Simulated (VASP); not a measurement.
# ZnS (P1) in VASP: single point with r2SCAN

Aim: the single point of ZnS with r2SCAN.

Program: VASP 6.6.1. These are calculated values, not measurements. Logs are shortened: lines on timing, memory, paths and dates and some standing lists are left out, and cuts for length are marked.

## (1) The cell of the first run

The typed cell holds 8 atoms: a = 3.807 Å, b = 3.807 Å, c = 12.491 Å, α = 90.00°, β = 90.00°, γ = 120.00°.

## (2) Single point, r2SCAN (atoms displaced along a vibrational mode)

Input file POSCAR:

```
ZnS
1.0
    3.8067217473      0.0000000000      0.0000000000
   -1.9033608736      3.2967177383      0.0000000000
    0.0000000000      0.0000000000     12.4914703042
Zn S
4 4
Direct
    0.3626329550      0.6881154784      0.0026940355
    0.3040337116      0.6452178549      0.5026940355
    0.6666666667      0.3333333333      0.2526940355
    0.6666666667      0.3333333333      0.7526940355
    0.3345741913      0.6675750378      0.1898059645
    0.3320924753      0.6657582956      0.6898059645
    0.6403478187      0.3140665994      0.4398059645
    0.6929855147      0.3526000673      0.9398059645
```

Input file INCAR.step1:

```
SYSTEM = ZnS
ALGO = Normal ; EDIFF = 1E-4
ENCUT = 520 ; GGA = PE
ISMEAR = 0 ; LASPH = .TRUE.
LCHARG = .FALSE. ; LREAL = .FALSE.
LWAVE = .TRUE. ; NBANDS = 46
NELM = 100 ; PREC = Accurate
SIGMA = 0.05
```

Input file INCAR.step2:

```
SYSTEM = ZnS
ALGO = Normal ; EDIFF = 1E-7
ENCUT = 520 ; ISIF = 2
ISMEAR = 0 ; ISTART = 1
LASPH = .TRUE. ; LCHARG = .FALSE.
LMIXTAU = .TRUE. ; LREAL = .FALSE.
LWAVE = .FALSE. ; METAGGA = R2SCAN
NBANDS = 46 ; NELM = 100
PREC = Accurate ; SIGMA = 0.05
```

Input file KPOINTS:

```
k-points
0
G
  6 6 2
  0 0 0
```

Potentials or basis: VASP PAW PBE potentials, release 64 (Zn, S).

Command:

```
cat potpaw_PBE.64/Zn/POTCAR potpaw_PBE.64/S/POTCAR > POTCAR
cp INCAR.step1 INCAR
mpirun -np 1 vasp_std > vasp.out
cp INCAR.step2 INCAR
mpirun -np 1 vasp_std > vasp.out
```

OUTCAR:

```text
SYSTEM = ZnS
   EDIFF = 1E-7
   ENCUT = 520
   ISIF = 2
   ISMEAR = 0
   ISTART = 1
   LASPH = .TRUE.
   LREAL = .FALSE.
   METAGGA = R2SCAN
   NELM = 100
   PREC = Accurate

 ion  position               nearest neighbor table
   1  0.363  0.688  0.003-   8 2.33   8 2.33   5 2.34   8 2.34
   2  0.304  0.645  0.503-   7 2.32   7 2.34   6 2.34   7 2.34
   3  0.667  0.333  0.253-   5 2.33   5 2.33   5 2.34   7 2.34
   4  0.667  0.333  0.753-   6 2.33   6 2.34   6 2.34   8 2.34
   5  0.335  0.668  0.190-   3 2.33   3 2.33   3 2.34   1 2.34
   6  0.332  0.666  0.690-   4 2.33   4 2.34   4 2.34   2 2.34
   7  0.640  0.314  0.440-   2 2.32   2 2.34   3 2.34   2 2.34
   8  0.693  0.353  0.940-   1 2.33   1 2.33   4 2.34   1 2.34

  LATTYP: Found a hexagonal cell.
 ALAT       =     3.8067217473
 C/A-ratio  =     3.2814245783

  Lattice vectors:

 A1 = (   3.8067217473,   0.0000000000,   0.0000000000)
 A2 = (  -1.9033608736,   3.2967177383,   0.0000000000)
 A3 = (   0.0000000000,   0.0000000000,  12.4914703042)

Analysis of symmetry for initial positions (statically):
=====================================================================
 Subroutine PRICEL returns:
 Original cell was already a primitive cell.

 Routine SETGRP: Setting up the symmetry group for a
 hexagonal supercell.

 Subroutine GETGRP returns: Found  1 space group operations
 (whereof  1 operations were pure point group operations)
 out of a pool of 24 trial point group operations.

The static configuration has the point symmetry C_1 .

Analysis of symmetry for dynamics (positions and initial velocities):
=====================================================================
 Subroutine PRICEL returns:
 Original cell was already a primitive cell.

 Routine SETGRP: Setting up the symmetry group for a
 hexagonal supercell.

 Subroutine GETGRP returns: Found  1 space group operations
 (whereof  1 operations were pure point group operations)
 out of a pool of 24 trial point group operations.

The dynamic configuration has the point symmetry C_1 .

 Subroutine INISYM returns: Found  1 space group operations
 (whereof  1 operations are pure point group operations),
 and found     1 'primitive' translations

----------------------------------------------------------------------------------------

                                     Primitive cell

  volume of cell :     156.7640

  direct lattice vectors                    reciprocal lattice vectors
     3.806721747  0.000000000  0.000000000     0.262693222  0.151666002  0.000000000
    -1.903360874  3.296717738  0.000000000     0.000000000  0.303332005  0.000000000
     0.000000000  0.000000000 12.491470304     0.000000000  0.000000000  0.080054627

  length of vectors
     3.806721747  3.806721747 12.491470304     0.303332005  0.303332005  0.080054627

  position of ions in fractional coordinates (direct lattice)
     0.362632955  0.688115478  0.002694035
     0.304033712  0.645217855  0.502694035
     0.666666667  0.333333333  0.252694035
     0.666666667  0.333333333  0.752694035
     0.334574191  0.667575038  0.189805965
     0.332092475  0.665758296  0.689805965
     0.640347819  0.314066599  0.439805965
     0.692985515  0.352600067  0.939805965

  ion indices of the primitive-cell ions
   primitive index   ion index
                 1           1
                 2           2
                 3           3
                 4           4
                 5           5
                 6           6
                 7           7
                 8           8

----------------------------------------------------------------------------------------

 KPOINTS: k-points

Automatic generation of k-mesh.
 Grid dimensions read from file:
 generate k-points for:    6    6    2

 Generating k-lattice:

  Cartesian coordinates                     Fractional coordinates (reciprocal lattice)
     0.043782204  0.025277667  0.000000000     0.166666667  0.000000000  0.000000000
     0.000000000  0.050555334  0.000000000     0.000000000  0.166666667  0.000000000
     0.000000000  0.000000000  0.040027314     0.000000000  0.000000000  0.500000000

  Length of vectors
     0.050555334  0.050555334  0.040027314

  Shift w.r.t. Gamma in fractional coordinates (k-lattice)
     0.000000000  0.000000000  0.000000000

 Subroutine IBZKPT returns following result:
 ===========================================

 Found     40 irreducible k-points:

 Following reciprocal coordinates:
            Coordinates               Weight
  0.000000  0.000000  0.000000      1.000000
  0.166667  0.000000  0.000000      2.000000
  0.000000  0.166667  0.000000      2.000000
 -0.166667  0.166667  0.000000      2.000000
  0.333333  0.000000  0.000000      2.000000
  0.000000  0.333333  0.000000      2.000000
[... 16 lines left out ...]
  0.000000  0.166667  0.500000      2.000000
 -0.166667  0.166667  0.500000      2.000000
 [... further k-points ...]
   k-points           NKPTS =     40   k-points in BZ     NKDIM =     40   number of bands    NBANDS=     46
   number of dos      NEDOS =    301   number of ions     NIONS =      8
   total plane-waves  NPLWV =  75264
   dimension x,y,z NGX =    28 NGY =   28 NGZ =   96
   dimension x,y,z NGXF=    56 NGYF=   56 NGZF=  192
   ions per type =               4   4
   NGX,Y,Z   is equivalent  to a cutoff of  12.23, 12.23, 12.78 a.u.
   NGXF,Y,Z  is equivalent  to a cutoff of  24.46, 24.46, 25.55 a.u.
 SYSTEM =  ZnS
   PREC   = accura    normal or accurate (medium, high low for compatibility)
   ISTART =      1    job   : 0-new  1-cont  2-samecut
   ICHARG =      0    charge: 1-file 2-atom 10-const
   ISPIN  =      1    spin polarized calculation?
   LNONCOLLINEAR =      F non collinear calculations
   LSORBIT =      F    spin-orbit coupling
   LASPH  =      T    aspherical Exc in radial PAW
   ENCUT  =  520.0 eV  38.22 Ry    6.18 a.u.   7.08  7.08 23.23*2*pi/ulx,y,z
   NELM   =    100;   NELMIN=  2; NELMDL=  0     # of ELM steps
   EDIFF  = 0.1E-06   stopping-criterion for ELM
   LREAL  =      F    real-space projection
   EDIFFG = 0.1E-05   stopping-criterion for IOM
   NSW    =      0    number of steps for IOM
   IBRION =     -1    ionic relax: 0-MD 1-quasi-New 2-CG
   NFREE  =      0    steps in history (QN), initial steepest desc. (CG)
   ISIF   =      2    stress and relaxation
   ISYM   =      2    0-nonsym 1-usesym 2-fastsym
   POTIM  = 0.5000    time-step for ionic-motion
   TEBEG  =    0.0;   TEEND  =   0.0 temperature during run
   PSTRESS=    0.0 pullay stress
   NELECT =      72.0000    total number of electrons
   NUPDOWN=      -1.0000    fix difference up-down
   EMIN   =  10.00;   EMAX   =-10.00  energy-range for DOS
   EFERMI =   0.00;   METHOD = LEGACY
   ISMEAR =     0;   SIGMA  =   0.05  broadening in eV -4-tet -1-fermi 0-gaus
   EFERMI_NEDOS =   21; number of points for ismear=-14 and -15
   IALGO  =     38    algorithm
   IMIX   =      4    mixing-type and parameters
     AMIX     =   0.40;   BMIX     =  1.00
     AMIX_MAG =   1.60;   BMIX_MAG =  1.00
  volume/ion in A,a.u.               =      19.60       132.24
  Fermi-wavevector in a.u.,A,eV,Ry     =   1.263097  2.386908 21.706940  1.595415
  Thomas-Fermi vector in A             =   2.396472
   LORBIT       =      0    0 simple, 1 ext, 2 COOP (PROOUT), +10 PAW based schemes
   METAGGA = R2SCAN    functional components
   LHFCALC =     F    Hartree Fock is set to
   AEXX    =    0.0000 exact exchange contribution
   IVDW    =     0    specifies the selected vdW correction
   LEPSILON=     F    determine dielectric tensor
   LRPA    =     F    only Hartree local field effects (RPA)
 non-spin polarized calculation
 Gauss-broadening in eV      SIGMA  =   0.05
  energy-cutoff  :      520.00
  volume of cell :      156.76
 maximum number of plane-waves:      4251
   NGX = 15   NGY = 15   NGZ = 47

 number of electron      72.0000019 magnetization

 Free energy of the ion-electron system (eV)
  ---------------------------------------------------
  ext. energy  EPLUGINS =         0.00000000
  ---------------------------------------------------
  free energy    TOTEN  =       -75.43066325 eV

  energy without entropy =      -75.43066325  energy(sigma->0) =      -75.43066325

 E-fermi :   2.1236     XC(G=0): -10.3113

 val. band max:        1.9151656156   @ k =   0.0000   0.0000   0.0000
 cond. band min:       4.6947717759   @ k =   0.0000   0.0000   0.0000
 fundamental gap:      2.7796061603
 Fermi energy:         2.1235935524

 k-point     1 :       0.0000    0.0000    0.0000
  band No.  band energies     occupation
      1     -11.8332      2.00000
      2     -11.3943      2.00000
      3     -11.3935      2.00000
      4     -10.8724      2.00000
      5      -4.6209      2.00000
      6      -4.6093      2.00000
[... 38 lines left out ...]
     45       9.1738      0.00000
     46       9.1819      0.00000

 k-point     2 :       0.1667    0.0000    0.0000
  band No.  band energies     occupation
      1     -11.6450      2.00000
      2     -11.2396      2.00000
      3     -11.2388      2.00000
      4     -10.7703      2.00000
      5      -4.6190      2.00000
      6      -4.6095      2.00000
[... 38 lines left out ...]
     45       9.2235      0.00000
     46       9.8044      0.00000

 k-point     3 :       0.0000    0.1667    0.0000
  band No.  band energies     occupation
      1     -11.6450      2.00000
      2     -11.2396      2.00000
      3     -11.2388      2.00000
      4     -10.7703      2.00000
      5      -4.6175      2.00000
      6      -4.6085      2.00000
[... 1018 lines left out ...]
     45       9.3402      0.00000
     46       9.3885      0.00000

 k-point    24 :      -0.1667    0.1667    0.5000
  band No.  band energies     occupation
      1     -11.5318      2.00000
      2     -11.5314      2.00000
      3     -10.9158      2.00000
      4     -10.9152      2.00000
      5      -4.6282      2.00000
      6      -4.6264      2.00000
[... 38 lines left out ...]
     45       9.3805      0.00000
     46       9.4038      0.00000

 [... further k-points ...]

------------------------ aborting loop because EDIFF is reached ----------------------------------------

  FORCE on cell =-STRESS in cart. coord.  units (eV):
  Direction    XX          YY          ZZ          XY          YZ          ZX
  --------------------------------------------------------------------------------------
  -------------------------------------------------------------------------------------
  Total       -0.0064894      0.0122044     -0.0380593     -0.0084473      0.0076292     -0.0061481
  in kB       -0.0663239      0.1247331     -0.3889775     -0.0863343      0.0779730     -0.0628356
  external PRESSURE =      -0.1101894 kB  Pullay stress =       0.0000000 kB

 VOLUME and BASIS-vectors are now :
 -----------------------------------------------------------------------------
  energy-cutoff  :      520.00
  volume of cell :      156.76
      direct lattice vectors                 reciprocal lattice vectors
     3.806721747  0.000000000  0.000000000     0.262693222  0.151666002  0.000000000
    -1.903360874  3.296717738  0.000000000     0.000000000  0.303332005  0.000000000
     0.000000000  0.000000000 12.491470304     0.000000000  0.000000000  0.080054627

 POSITION                                       TOTAL-FORCE (eV/Angst)
 -----------------------------------------------------------------------------------
      0.07071      2.26852      0.03365        -0.049202     -0.069412      0.019701
     -0.07071      2.12710      6.27939         0.059689      0.045064      0.016270
      1.90336      1.09891      3.15652        -0.003778      0.003985      0.004870
      1.90336      1.09891      9.40226        -0.003269      0.004501      0.004965
      0.00299      2.20081      2.37096         0.001291      0.003164     -0.012076
     -0.00299      2.19482      8.61669         0.003071      0.004980     -0.011895
      1.83984      1.03539      5.49382         0.021248      0.029108     -0.011020
      1.96688      1.16242     11.73956        -0.029051     -0.021391     -0.010815
 -----------------------------------------------------------------------------------
    total drift:                                0.008546     -0.033205      0.044797

  FREE ENERGIE OF THE ION-ELECTRON SYSTEM (eV)
  ---------------------------------------------------
  free  energy   TOTEN  =       -75.4306632532 eV

  energy  without entropy=      -75.4306632532  energy(sigma->0) =      -75.43066325
```

Wall time 33 min (1 thread of AMD EPYC 9755, shared host); peak memory 0.37 GiB.

What came out:

| Property | Result |
| --- | --- |
| Free energy | -75.4307 eV |
| Pressure | 0.0 GPa |
| Largest force | 0.087 eV/Å |
| Band gap on the k mesh | 2.78 eV |

Forces in eV/Å, atoms in the order of the input:
```
Zn  -0.049 -0.069  0.020
Zn   0.060  0.045  0.016
Zn  -0.004  0.004  0.005
Zn  -0.003  0.005  0.005
S    0.001  0.003 -0.012
S    0.003  0.005 -0.012
S    0.021  0.029 -0.011
S   -0.029 -0.021 -0.011
```

Levels at points of the mesh, in eV from the valence-band top:
| k point | band 33 | band 34 | band 35 | band 36 | band 37 | band 38 | band 39 | band 40 |
| --- | --- | --- | --- | --- | --- | --- | --- | --- |
| (0.00, 0.00, 0.00) | -0.48 | -0.08 | 0.00 | 0.00 | 2.78 | 3.62 | 4.11 | 4.11 |
| (0.50, 0.00, 0.00) | -1.66 | -1.66 | -1.62 | -0.91 | 3.92 | 3.95 | 4.08 | 4.78 |
| (0.00, 0.50, 0.00) | -1.67 | -1.66 | -1.62 | -0.91 | 3.94 | 3.95 | 4.07 | 4.77 |
| (0.50, 0.50, 0.00) | -1.68 | -1.66 | -1.62 | -0.91 | 3.95 | 3.95 | 4.05 | 4.76 |
| (0.00, 0.00, 0.50) | -0.16 | -0.16 | -0.13 | -0.13 | 3.65 | 3.65 | 3.78 | 3.78 |
| (0.50, 0.00, 0.50) | -1.53 | -1.38 | -1.15 | -1.14 | 3.80 | 3.98 | 4.16 | 4.23 |
| (0.00, 0.50, 0.50) | -1.51 | -1.40 | -1.14 | -1.14 | 3.82 | 3.96 | 4.16 | 4.22 |
| (0.50, 0.50, 0.50) | -1.48 | -1.44 | -1.14 | -1.14 | 3.87 | 3.92 | 4.18 | 4.20 |

Caveat: the cell differs from its parent crystal (atoms displaced along a vibrational mode); the PAW data sets were made with another functional, which shifts forces and pressure a little.
